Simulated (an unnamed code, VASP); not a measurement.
## YTlPb: VASP beside the unnamed code

File INCAR:

```
ALGO = Normal
EDIFF = 1E-6
ENCUT = 500
GGA = PE
GGA_COMPAT = F
ISIF = 2
ISMEAR = -1
LASPH = T
LCHARG = F
LREAL = F
LWAVE = F
NBANDS = 67
NELM = 120
PREC = Accurate
SIGMA = 0.1
```

Contents of KPOINTS:

```
k-points
0
Gamma
  3 3 4
```

File POSCAR:

```
YTlPb
1.0
    4.0577550000      7.0282370000      0.0000000000
   -4.0577550000      7.0282370000      0.0000000000
    0.0000000000      0.0000000000      4.9725750000
Tl Y Pb
3 3 3
Direct
    0.3333000000      0.3334000000      0.5000000000
    0.6667000000      0.6666000000      0.5000000000
    0.0000000000      0.0000000000      0.0000000000
    0.5712000000      0.4288000000      0.0000000000
    0.4288000000      0.0000000000      0.0000000000
    0.0000000000      0.5712000000      0.0000000000
    0.2442000000      0.7558000000      0.5000000000
    0.7558000000      0.0000000000      0.5000000000
    0.0000000000      0.2442000000      0.5000000000
```

Input for the unnamed code:

```yaml
crystal:
  lattice:
    - [4.057755, 7.028237, 0.0]
    - [-4.057755, 7.028237, 0.0]
    - [0.0, 0.0, 4.972575]
  atoms:
    - { symbol: Tl, position: [0.3333, 0.3334, 0.5] }
    - { symbol: Tl, position: [0.6667, 0.6666, 0.5] }
    - { symbol: "Y", position: [0.5712, 0.4288, 0.0] }
    - { symbol: "Y", position: [0.4288, 0.0, 0.0] }
    - { symbol: "Y", position: [0.0, 0.5712, 0.0] }
    - { symbol: Tl, position: [0.0, 0.0, 0.0] }
    - { symbol: Pb, position: [0.2442, 0.7558, 0.5] }
    - { symbol: Pb, position: [0.7558, 0.0, 0.5] }
    - { symbol: Pb, position: [0.0, 0.2442, 0.5] }
  symmetry: { tolerance: 0.0003 }
kpoints:
  mp_grid: { grid: [3, 3, 4], shift: [0, 0, 0] }
magnetization:
  spin_polarized: false
scf:
  occupations: { method: fermi_dirac }
hamiltonian:
  pseudopotentials: { kind: paw }
  xc: pbe
basis:
  ecutwfc: 420
output:
  forces: true
  stress: true
  eigenvalues: true
```

Alike in both runs: task single point; functional PBE; k mesh 3 × 3 × 4; no spin polarisation.

|  | VASP | unnamed code |
| --- | --- | --- |
| version | VASP 6.6.1 | unnamed code |
| potentials or method | VASP PAW PBE potentials, release 64 (Tl_d, Y_sv, Pb_d), cutoff 500 eV | PAW plane waves |
| occupations | fermi-dirac, width 0.1 eV | fermi-dirac |
| valence electrons in the cell | 114 | 114 |

```csv
,VASP,unnamed code,unnamed code less VASP
gap on the k mesh at the Fermi level (eV),none,none,-
pressure (GPa),-1.6,-1.6,+0.04
rms of the force components (eV/Å),0.191,0.191,+0.0009
```

A gap of «none» marks a metal or a gap that the smearing closes. The unnamed code's warnings: structure snapped to symmetry.

Neither program's run includes spin-orbit coupling.

How long it took:

- unnamed code: 16 s of wall time on 1 thread of an Arm Neoverse V1, started by `dft run input.yaml --threads 1 --pin off --max-ram 2560MiB --backend cpu --events-out ev --progress --plain --runs-dir out`.

Each time is that of a single run on a shared host, so it is rough. A run may also have computed things that aren't shown. The unnamed code was a development build. These times show the scale of the cost.
